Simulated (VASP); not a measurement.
# Mn (P6_3/mmc) in VASP: a series of runs

The runs below take Mn through relaxation of cell and atoms, single point, with PBEsol.

Program: VASP 6.6.1. These are calculated values, not measurements. Logs are shortened: lines on timing, memory, paths and dates and some standing lists are left out, and cuts for length are marked.

## Step 1: The cell of the first run

It takes space group P6_3/mmc (No. 194, hexagonal). Conventional cell: a = 2.451 Å, b = 2.451 Å, c = 3.975 Å, α = 90.00°, β = 90.00°, γ = 120.00°. Within 3.2 Å of Mn (site symmetry -6m2) lie 12 Mn at 2.44 to 2.45 Å.

## Step 2: Relaxation of cell and atoms, PBEsol

INCAR

```
PREC = Accurate ; ENCUT = 600
EDIFF = 1E-6 ; ISMEAR = 0
SIGMA = 0.1 ; LREAL = False
LASPH = True ; NELM = 80
ALGO = Normal ; ISIF = 3
LWAVE = False ; LCHARG = False
GGA = PS ; IBRION = 2
NSW = 80 ; EDIFFG = -0.01
```

KPOINTS

```
Automatic mesh
0
Gamma
  18 18 10
```

POSCAR

```
Mn
1.0
    2.4509452589      0.0000000000      0.0000000000
   -1.2254726295      2.1225808574      0.0000000000
    0.0000000000      0.0000000000      3.9746407659
Mn
2
Direct
    0.3333333333      0.6666666667      0.2500000000
    0.6666666667      0.3333333333      0.7500000000
```

Potentials or basis: VASP PAW PBE potentials, release 64 (Mn_pv).

Run with:

```console
cat potpaw_PBE.64/Mn_pv/POTCAR > POTCAR
mpirun -np 1 vasp_std > vasp.out
```

OUTCAR:

```text
PREC = Accurate
   ENCUT = 600
   EDIFF = 1E-6
   ISMEAR = 0
   LREAL = False
   LASPH = True
   NELM = 80
   ISIF = 3
   GGA = PS
   IBRION = 2
   NSW = 80
   EDIFFG = -0.01

 ion  position               nearest neighbor table
   1  0.333  0.667  0.250-   2 2.44   2 2.44   2 2.44   2 2.44   2 2.44   2 2.44
   2  0.667  0.333  0.750-   1 2.44   1 2.44   1 2.44   1 2.44   1 2.44   1 2.44

  LATTYP: Found a hexagonal cell.
 ALAT       =     2.4509452589
 C/A-ratio  =     1.6216766782

  Lattice vectors:

 A1 = (   2.4509452589,   0.0000000000,   0.0000000000)
 A2 = (  -1.2254726295,   2.1225808574,   0.0000000000)
 A3 = (   0.0000000000,   0.0000000000,   3.9746407659)

Analysis of symmetry for initial positions (statically):
=====================================================================
 Subroutine PRICEL returns:
 Original cell was already a primitive cell.

 Routine SETGRP: Setting up the symmetry group for a
 hexagonal supercell.

 Subroutine GETGRP returns: Found 24 space group operations
 (whereof 12 operations were pure point group operations)
 out of a pool of 24 trial point group operations.

The static configuration has the point symmetry D_3d.
 The point group associated with its full space group is D_6h.

Analysis of symmetry for dynamics (positions and initial velocities):
=====================================================================
 Subroutine PRICEL returns:
 Original cell was already a primitive cell.

 Routine SETGRP: Setting up the symmetry group for a
 hexagonal supercell.

 Subroutine GETGRP returns: Found 24 space group operations
 (whereof 12 operations were pure point group operations)
 out of a pool of 24 trial point group operations.

The dynamic configuration has the point symmetry D_3d.
 The point group associated with its full space group is D_6h.

 Subroutine INISYM returns: Found 24 space group operations
 (whereof 12 operations are pure point group operations),
 and found     1 'primitive' translations

----------------------------------------------------------------------------------------

                                     Primitive cell

  volume of cell :      20.6774

  direct lattice vectors                    reciprocal lattice vectors
     2.450945259  0.000000000  0.000000000     0.408005849  0.235562286  0.000000000
    -1.225472630  2.122580857  0.000000000     0.000000000  0.471124573  0.000000000
     0.000000000  0.000000000  3.974640766     0.000000000  0.000000000  0.251595065

  length of vectors
     2.450945259  2.450945259  3.974640766     0.471124573  0.471124573  0.251595065

  position of ions in fractional coordinates (direct lattice)
     0.333333333  0.666666667  0.250000000
     0.666666667  0.333333333  0.750000000

  ion indices of the primitive-cell ions
   primitive index   ion index
                 1           1
                 2           2

----------------------------------------------------------------------------------------

 KPOINTS: Automatic mesh

Automatic generation of k-mesh.
 Grid dimensions read from file:
 generate k-points for:   18   18   10

 Generating k-lattice:

  Cartesian coordinates                     Fractional coordinates (reciprocal lattice)
     0.022666992  0.013086794  0.000000000     0.055555556  0.000000000  0.000000000
     0.000000000  0.026173587  0.000000000     0.000000000  0.055555556  0.000000000
     0.000000000  0.000000000  0.025159506     0.000000000  0.000000000  0.100000000

  Length of vectors
     0.026173587  0.026173587  0.025159506

  Shift w.r.t. Gamma in fractional coordinates (k-lattice)
     0.000000000  0.000000000  0.000000000

 Subroutine IBZKPT returns following result:
 ===========================================

 Found    222 irreducible k-points:

 Following reciprocal coordinates:
            Coordinates               Weight
  0.000000  0.000000  0.000000      1.000000
  0.055556 -0.000000  0.000000      6.000000
  0.111111 -0.000000  0.000000      6.000000
  0.166667 -0.000000  0.000000      6.000000
  0.222222 -0.000000  0.000000      6.000000
  0.277778 -0.000000  0.000000      6.000000
[... 16 lines left out ...]
  0.333333  0.111111  0.000000     12.000000
  0.388889  0.111111  0.000000     12.000000
 [... further k-points ...]
   k-points           NKPTS =    222   k-points in BZ     NKDIM =    222   number of bands    NBANDS=     17
   number of dos      NEDOS =    301   number of ions     NIONS =      2
   total plane-waves  NPLWV =  12800
   dimension x,y,z NGX =    20 NGY =   20 NGZ =   32
   dimension x,y,z NGXF=    40 NGYF=   40 NGZF=   64
   ions per type =               2
   NGX,Y,Z   is equivalent  to a cutoff of  13.57, 13.57, 13.38 a.u.
   NGXF,Y,Z  is equivalent  to a cutoff of  27.13, 27.13, 26.77 a.u.
 SYSTEM =  unknown system
   PREC   = accura    normal or accurate (medium, high low for compatibility)
   ISTART =      0    job   : 0-new  1-cont  2-samecut
   ICHARG =      2    charge: 1-file 2-atom 10-const
   ISPIN  =      1    spin polarized calculation?
   LNONCOLLINEAR =      F non collinear calculations
   LSORBIT =      F    spin-orbit coupling
   LASPH  =      T    aspherical Exc in radial PAW
   ENCUT  =  600.0 eV  44.10 Ry    6.64 a.u.   4.90  4.90  7.94*2*pi/ulx,y,z
   NELM   =     80;   NELMIN=  2; NELMDL= -5     # of ELM steps
   EDIFF  = 0.1E-05   stopping-criterion for ELM
   LREAL  =      F    real-space projection
   EDIFFG = -.1E-01   stopping-criterion for IOM
   NSW    =     80    number of steps for IOM
   IBRION =      2    ionic relax: 0-MD 1-quasi-New 2-CG
   NFREE  =      1    steps in history (QN), initial steepest desc. (CG)
   ISIF   =      3    stress and relaxation
   ISYM   =      2    0-nonsym 1-usesym 2-fastsym
   POTIM  = 0.5000    time-step for ionic-motion
   TEBEG  =    0.0;   TEEND  =   0.0 temperature during run
   PSTRESS=    0.0 pullay stress
   NELECT =      26.0000    total number of electrons
   NUPDOWN=      -1.0000    fix difference up-down
   EMIN   =  10.00;   EMAX   =-10.00  energy-range for DOS
   EFERMI =   0.00;   METHOD = LEGACY
   ISMEAR =     0;   SIGMA  =   0.10  broadening in eV -4-tet -1-fermi 0-gaus
   EFERMI_NEDOS =   21; number of points for ismear=-14 and -15
   IALGO  =     38    algorithm
   IMIX   =      4    mixing-type and parameters
     AMIX     =   0.40;   BMIX     =  1.00
     AMIX_MAG =   1.60;   BMIX_MAG =  1.00
  volume/ion in A,a.u.               =      10.34        69.77
  Fermi-wavevector in a.u.,A,eV,Ry     =   1.766990  3.339126 42.480829  3.122253
  Thomas-Fermi vector in A             =   2.834464
   LORBIT       =      0    0 simple, 1 ext, 2 COOP (PROOUT), +10 PAW based schemes
   GGA     = PS    functional components
   LHFCALC =     F    Hartree Fock is set to
   AEXX    =    0.0000 exact exchange contribution
   IVDW    =     0    specifies the selected vdW correction
   LEPSILON=     F    determine dielectric tensor
   LRPA    =     F    only Hartree local field effects (RPA)
 conjugate gradient relaxation of ions
 non-spin polarized calculation
 Gauss-broadening in eV      SIGMA  =   0.10
  energy-cutoff  :      600.00
  volume of cell :       20.68
 maximum number of plane-waves:       706
 NGX is ok and might be reduce to    20
   NGX =  9   NGY =  9   NGZ = 15

--------------------------------------- Ionic step        1  -------------------------------------------

 number of electron      26.0000009 magnetization

 Free energy of the ion-electron system (eV)
  ---------------------------------------------------
  ext. energy  EPLUGINS =         0.00000000
  ---------------------------------------------------
  free energy    TOTEN  =       -19.42036223 eV

  energy without entropy =      -19.40607378  energy(sigma->0) =      -19.41321801

------------------------ aborting loop because EDIFF is reached ----------------------------------------

  FORCE on cell =-STRESS in cart. coord.  units (eV):
  Direction    XX          YY          ZZ          XY          YZ          ZX
  --------------------------------------------------------------------------------------
  -------------------------------------------------------------------------------------
  Total       -0.0386760     -0.0386760     -0.1854012      0.0000000      0.0000000      0.0000000
  in kB       -2.9967888     -2.9967888    -14.3657179      0.0000000      0.0000000      0.0000000
  external PRESSURE =      -6.7864318 kB  Pullay stress =       0.0000000 kB

 VOLUME and BASIS-vectors are now :
 -----------------------------------------------------------------------------
  energy-cutoff  :      600.00
  volume of cell :       20.68
      direct lattice vectors                 reciprocal lattice vectors
     2.450945259  0.000000000  0.000000000     0.408005849  0.235562286  0.000000000
    -1.225472630  2.122580857  0.000000000     0.000000000  0.471124573  0.000000000
     0.000000000  0.000000000  3.974640766     0.000000000  0.000000000  0.251595065
[... 73 lines left out ...]
 POSITION                                       TOTAL-FORCE (eV/Angst)
 -----------------------------------------------------------------------------------
     -0.00000      1.41442      0.99154        -0.000000      0.000000      0.000000
      1.22493      0.70721      2.97463         0.000000     -0.000000     -0.000000
 -----------------------------------------------------------------------------------
    total drift:                               -0.000000      0.000000     -0.000000

  FREE ENERGIE OF THE ION-ELECTRON SYSTEM (eV)
  ---------------------------------------------------
  free  energy   TOTEN  =       -19.4205851907 eV

  energy  without entropy=      -19.4063100381  energy(sigma->0) =      -19.41344761

--------------------------------------- Ionic step        4  -------------------------------------------

 number of electron      26.0000006 magnetization

 Free energy of the ion-electron system (eV)
  ---------------------------------------------------
  ext. energy  EPLUGINS =         0.00000000
  ---------------------------------------------------
  free energy    TOTEN  =       -19.42061809 eV

  energy without entropy =      -19.40627143  energy(sigma->0) =      -19.41344476

 E-fermi :  10.7779     XC(G=0): -14.4386

 val. band max:       10.7756409128   @ k =   0.2778   0.2778   0.5000
 cond. band min:      10.7782995534   @ k =   0.2778   0.1667   0.5000
 fundamental gap:      0.0026586405
 Fermi energy:        10.7778592336

 k-point     1 :       0.0000    0.0000    0.0000
  band No.  band energies     occupation
      1     -37.4118      2.00000
      2     -36.6465      2.00000
      3     -36.6465      2.00000
      4     -36.5260      2.00000
      5     -36.5260      2.00000
      6     -36.5138      2.00000
[... 9 lines left out ...]
     16      11.5954      0.00000
     17      12.4913      0.00000
[... 441 lines left out ...]
 k-point    24 :       0.3889    0.1111    0.0000
  band No.  band energies     occupation
      1     -37.2644      2.00000
      2     -37.1218      2.00000
      3     -37.0148      2.00000
      4     -36.8741      2.00000
      5     -36.7240      2.00000
      6     -36.6795      2.00000
[... 9 lines left out ...]
     16      12.7684      0.00000
     17      14.4319      0.00000

 [... further k-points ...]
[... 5 lines left out ...]
  --------------------------------------------------------------------------------------
  -------------------------------------------------------------------------------------
  Total       -0.0115416     -0.0115416      0.0150728      0.0000000     -0.0000000     -0.0000000
  in kB       -0.8962155     -0.8962155      1.1704161      0.0000000     -0.0000000     -0.0000000
  external PRESSURE =      -0.2073383 kB  Pullay stress =       0.0000000 kB

 VOLUME and BASIS-vectors are now :
 -----------------------------------------------------------------------------
  energy-cutoff  :      600.00
  volume of cell :       20.63
      direct lattice vectors                 reciprocal lattice vectors
     2.452094823 -0.000000000  0.000000000     0.407814572  0.235451853 -0.000000000
    -1.226047412  2.123576410 -0.000000000     0.000000000  0.470903705 -0.000000000
     0.000000000  0.000000000  3.962398771    -0.000000000  0.000000000  0.252372378

 POSITION                                       TOTAL-FORCE (eV/Angst)
 -----------------------------------------------------------------------------------
     -0.00000      1.41572      0.99060         0.000000     -0.000000      0.000000
      1.22605      0.70786      2.97180        -0.000000      0.000000     -0.000000
 -----------------------------------------------------------------------------------
    total drift:                               -0.000000      0.000000     -0.000000

  FREE ENERGIE OF THE ION-ELECTRON SYSTEM (eV)
  ---------------------------------------------------
  free  energy   TOTEN  =       -19.4206180902 eV

  energy  without entropy=      -19.4062714343  energy(sigma->0) =      -19.41344476

 reached required accuracy - stopping structural energy minimisation
```

It took 4.3 min on 1 thread of Intel Xeon 8259CL, shared host; peak memory 0.2 GiB.

What came out:

```
Free energy                            : -19.4206 eV
Relaxed volume                         : 10.32 Å³/atom
Relaxed cell                           : a = 2.452 Å, b = 2.452 Å, c = 3.962 Å, α = 90.00°, β = 90.00°, γ = 120.00°
Space group after relaxing (to 0.05 Å) : P6_3/mmc (No. 194)
Energy gained by relaxing              : 0.1 meV/atom
Ionic steps                            : 4
Pressure after relaxing                : 0.0 GPa
Band gap on the k mesh                 : zero (band 13 reaches 11.99 eV, above the bottom of band 14 at 9.69 eV)
```

Step by step:
| step | energy change (eV) | largest force (eV/Å) | pressure (GPa) | volume (Å³) |
| --- | --- | --- | --- | --- |
| 1 | 0.0000 | 0.0000 | -0.68 | 20.68 |
| 2 | 0.0001 | 0.0000 | 1.24 | 20.55 |
| 3 | -0.0002 | 0.0000 | 0.20 | 20.61 |
| 4 | -0.0003 | 0.0000 | -0.02 | 20.63 |

Final structure:
```xyz
2
Lattice="2.4521 0.0000 0.0000 -1.2260 2.1236 0.0000 0.0000 0.0000 3.9624" Properties=species:S:1:pos:R:3 pbc="T T T"
Mn    0.0000    1.4157    0.9906
Mn    1.2260    0.7079    2.9718
```

Levels at points of the mesh, in eV from the Fermi level:
```csv
k point,band 10,band 11,band 12,band 13,band 14,band 15,band 16,band 17
"(0.00, 0.00, 0.00)",-1.00,-1.00,-0.50,-0.50,0.04,0.04,0.82,1.71
"(0.50, 0.00, 0.00)",-1.38,-1.24,-0.97,-0.42,1.93,2.10,2.17,3.79
"(0.00, 0.00, 0.50)",-1.60,-1.09,-1.09,-1.09,-1.09,1.27,1.27,1.27
"(0.50, 0.00, 0.50)",-2.79,0.20,0.20,0.92,0.92,2.07,2.07,3.35
```

Caveat: the PAW data sets were made with another functional, which shifts forces and pressure a little; the run has no spin polarisation.

## Step 3: Single point, PBEsol

INCAR

```
PREC = Accurate
ENCUT = 500
EDIFF = 1E-6
ISMEAR = 0
SIGMA = 0.1
LREAL = F
LASPH = T
NELM = 120
ALGO = Normal
ISIF = 2
LWAVE = F
LCHARG = F
GGA = PS
NBANDS = 20
GGA_COMPAT = F
```

KPOINTS

```
Automatic mesh
0
Gamma
  12 12 6
```

POSCAR is that of step 2.

Potentials or basis: VASP PAW PBE potentials, release 64 (Mn_pv).

Run with:

```console
cat potpaw_PBE.64/Mn_pv/POTCAR > POTCAR
mpirun -np 1 vasp_std > vasp.out
```

Run time: 46 s. Hardware: 1 thread of AMD EPYC 7R13, shared host; peak memory 0.11 GiB.

It converged, with:

```yaml
Free_energy: -19.4151 eV
Pressure: -0.6 GPa
Band_gap_on_the_k_mesh: zero (band 13 reaches 11.78 eV, above the bottom of band 14 at 9.66 eV)
```

Stress tensor (GPa, compression positive):
```
-0.53  0.00  0.00
 0.00 -0.53  0.00
 0.00  0.00 -0.65
```

Levels at points of the mesh, in eV from the Fermi level:
| k point | band 10 | band 11 | band 12 | band 13 | band 14 | band 15 | band 16 | band 17 |
| --- | --- | --- | --- | --- | --- | --- | --- | --- |
| (0.00, 0.00, 0.00) | -1.00 | -1.00 | -0.50 | -0.50 | 0.06 | 0.06 | 0.78 | 1.71 |
| (0.50, 0.00, 0.00) | -1.35 | -1.21 | -0.98 | -0.44 | 1.94 | 2.08 | 2.17 | 3.79 |
| (0.00, 0.00, 0.50) | -1.62 | -1.08 | -1.08 | -1.08 | -1.08 | 1.26 | 1.26 | 1.26 |
| (0.50, 0.00, 0.50) | -2.79 | 0.20 | 0.20 | 0.92 | 0.92 | 2.07 | 2.07 | 3.35 |

Caveat: the PAW data sets were made with another functional, which shifts forces and pressure a little; the run has no spin polarisation. Spin polarisation is off, so any magnetic state and its effect on volume and gap are missing.
